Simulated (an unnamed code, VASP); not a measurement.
# CaO: VASP beside the unnamed code

```xyz
2
Lattice="0.0000 2.3917 2.3917 2.3917 0.0000 2.3917 2.3917 2.3917 0.0000" Properties=species:S:1:pos:R:3 pbc="T T T"
Ca    0.0000    0.0000    0.0000
O     2.3917    2.3917    2.3917
```

Alike in both runs: functional PBE; dispersion D3(BJ); k mesh 8 × 8 × 8; occupations gaussian, width 0.02 eV; no spin polarisation.

The unnamed code relaxed the structure, and its values are those at the end. VASP's run is a single point on that final structure, the one shown.

```csv
,VASP,unnamed code
version,VASP 6.6.1,unnamed code
potentials or method,"VASP PAW PBE potentials, release 64 (Ca_sv, O)","scalar-relativistic, plane waves, PAW"
plane-wave cutoff (eV),600,420
valence electrons in the cell,16,16
```

|  | VASP | unnamed code | unnamed code less VASP |
| --- | --- | --- | --- |
| gap on the k mesh at the Fermi level (eV) | 3.63 | 3.65 | +0.019 |
| least direct gap on the mesh (eV) | 4.00 | 4.02 | +0.018 |
| pressure (GPa) | 0.5 | 0.0 | -0.50 |

Time and hardware:

|  | VASP | unnamed code |
| --- | --- | --- |
| wall time | not given | 4.9 s |
| run on | 1 core | 1 thread |
| processor | Intel Xeon 8481C | Arm Neoverse V1 |
| launch command | `mpirun -np 1 vasp_std > vasp.out` | `dft run input.yaml --threads 1 --pin off --max-ram 2560MiB --backend cpu --events-out ev --progress --plain --runs-dir out` |

Each time is that of a single run on a shared host, so it is rough. The unnamed code's time covers its whole relaxation, of 6 steps. The unnamed code was a development build.
